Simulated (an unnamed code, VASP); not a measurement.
**One calculation of AlP, two programs**

The input INCAR:

```
PREC = Accurate
ENCUT = 500
EDIFF = 1E-6
ISMEAR = 0
SIGMA = 0.05
LREAL = F
LASPH = T
NELM = 120
ALGO = Normal
ISIF = 2
LWAVE = F
LCHARG = F
NBANDS = 11
GGA_COMPAT = F
```

File KPOINTS:

```
Automatic mesh
0
Gamma
  10 10 10
```

The input POSCAR:

```
AlP
1.0
    0.0000000000      2.7438651119      2.7438651119
    2.7438651119      0.0000000000      2.7438651119
    2.7438651119      2.7438651119      0.0000000000
Al P
1 1
Direct
    0.0000000000      0.0000000000      0.0000000000
    0.7500000000      0.7500000000      0.7500000000
```

Input for the unnamed code:

```yaml
crystal:
  lattice:
    - [0.0, 2.7438651119, 2.7438651119]
    - [2.7438651119, 0.0, 2.7438651119]
    - [2.7438651119, 2.7438651119, 0.0]
  atoms:
    - { symbol: Al, position: [0.0, 0.0, 0.0] }
    - { symbol: P, position: [0.75, 0.75, 0.75] }
basis:
  ecutwfc: 420
kpoints:
  mp_grid: { grid: [10, 10, 10] }
hamiltonian:
  xc: lda
  pseudopotentials: { kind: paw, paw: { folder: soft_1 } }
scf:
  occupations: { method: gaussian, width: 0.05 }
output:
  forces: true
  stress: true
  eigenvalues: true
  write_density: true
  write_potential: true
  elf: true
  volumetric_format: npy
```

Alike in both runs: task single point; functional LDA; k mesh 10 × 10 × 10; occupations gaussian, width 0.05 eV; no spin polarisation.

```csv
,VASP,unnamed code
version,VASP 6.6.1,unnamed code
potentials or method,"VASP PAW LDA potentials, release 64 (Al, P), cutoff 500 eV","scalar-relativistic, plane waves, PAW"
valence electrons in the cell,8,8
```

```tsv
	VASP	unnamed code	unnamed code less VASP
gap on the k mesh at the Fermi level (eV)	1.47	1.48	+0.004
least direct gap on the mesh (eV)	2.99	2.97	-0.016
pressure (GPa)	-2.5	-2.5	-0.04
```

LDA's correlation is that of Perdew and Zunger in VASP and of Perdew and Wang (1992) in the unnamed code.

Cost of the runs:

- unnamed code: 2.3 s of wall time on 1 thread of an Arm Neoverse V2, started by `dft run input.yaml --threads 1 --pin off --max-ram 2048MiB --backend cpu --events-out ev --progress --plain --runs-dir out`.

Each time is that of a single run on a shared host, so it is rough. A run may also have computed things that aren't shown. The unnamed code was a development build. These times show the scale of the cost.
